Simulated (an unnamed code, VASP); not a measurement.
# Two plane-wave programs on MgHgBr3

INCAR

```
ALGO = Normal
EDIFF = 1E-6
ENCUT = 520
GGA = PE
ISIF = 2
ISMEAR = 0
LASPH = T
LCHARG = F
LREAL = F
LWAVE = F
NBANDS = 26
NELM = 80
PREC = Accurate
SIGMA = 0.1
```

The input KPOINTS:

```
k-points
0
Gamma
  6 6 6
```

File POSCAR:

```
MgHgBr3
1.0
    2.8001016400      1.6166394300      5.4263566300
   -2.8001016400      1.6166394300      5.4263566300
    0.0000000000     -3.2332788700      5.4263566300
Mg Hg Br
1 1 3
Direct
    0.5000000000      0.5000000000      0.5000000000
    0.0000000000      0.0000000000      0.0000000000
    0.5000000000      0.5000000000      0.0000000000
    0.0000000000      0.5000000000      0.5000000000
    0.5000000000      0.0000000000      0.5000000000
```

Input for the unnamed code:

```yaml
crystal:
  lattice:
    - [2.80010164, 1.61663943, 5.42635663]
    - [-2.80010164, 1.61663943, 5.42635663]
    - [0.0, -3.23327887, 5.42635663]
  atoms:
    - { symbol: Mg, position: [0.5, 0.5, 0.5] }
    - { symbol: Hg, position: [0.0, 0.0, 0.0] }
    - { symbol: Br, position: [0.5, 0.5, 0.0] }
    - { symbol: Br, position: [0.0, 0.5, 0.5] }
    - { symbol: Br, position: [0.5, 0.0, 0.5] }
basis:
  ecutwfc: 420
kpoints:
  mp_grid: { grid: [6, 6, 6] }
hamiltonian:
  xc: pbe
scf:
  occupations: { method: gaussian, width: 0.1 }
  lower_state_search: "off"
output:
  forces: true
  stress: true
  eigenvalues: true
```

Alike in both runs: task single point; functional PBE; k mesh 6 × 6 × 6; occupations gaussian, width 0.1 eV; no spin polarisation.

```csv
,VASP,unnamed code
version,VASP 6.6.1,unnamed code
potentials or method,"VASP PAW PBE potentials, release 64 (Mg, Hg, Br)","scalar-relativistic, plane waves, PAW"
plane-wave cutoff (eV),520,420
valence electrons in the cell,35,51
```

```tsv
	VASP	unnamed code	unnamed code less VASP
gap on the k mesh at the Fermi level (eV)	none	none	-
pressure (GPa)	13.7	13.5	-0.15
traceless stress, the component that is largest in VASP (GPa)	-17.28	-17.11	+0.169
```

A gap of «none» marks a metal or a gap that the smearing closes. VASP's potentials hold 35 valence electrons a cell and the unnamed code's 51, so a difference there can come from the potentials and not from the codes.

Neither program's run includes spin-orbit coupling.

Run times:

- unnamed code: 5.7 s of wall time on 1 thread of an Arm Neoverse V2, started by `dft run input.yaml --threads 1 --pin off --max-ram 2560MiB --backend cpu --events-out ev --progress --plain --runs-dir out`.

Each run was timed once on a host shared with other jobs, which can slow it. A time includes anything else that the run computed. The unnamed code was a development build. These times show the scale of the cost.
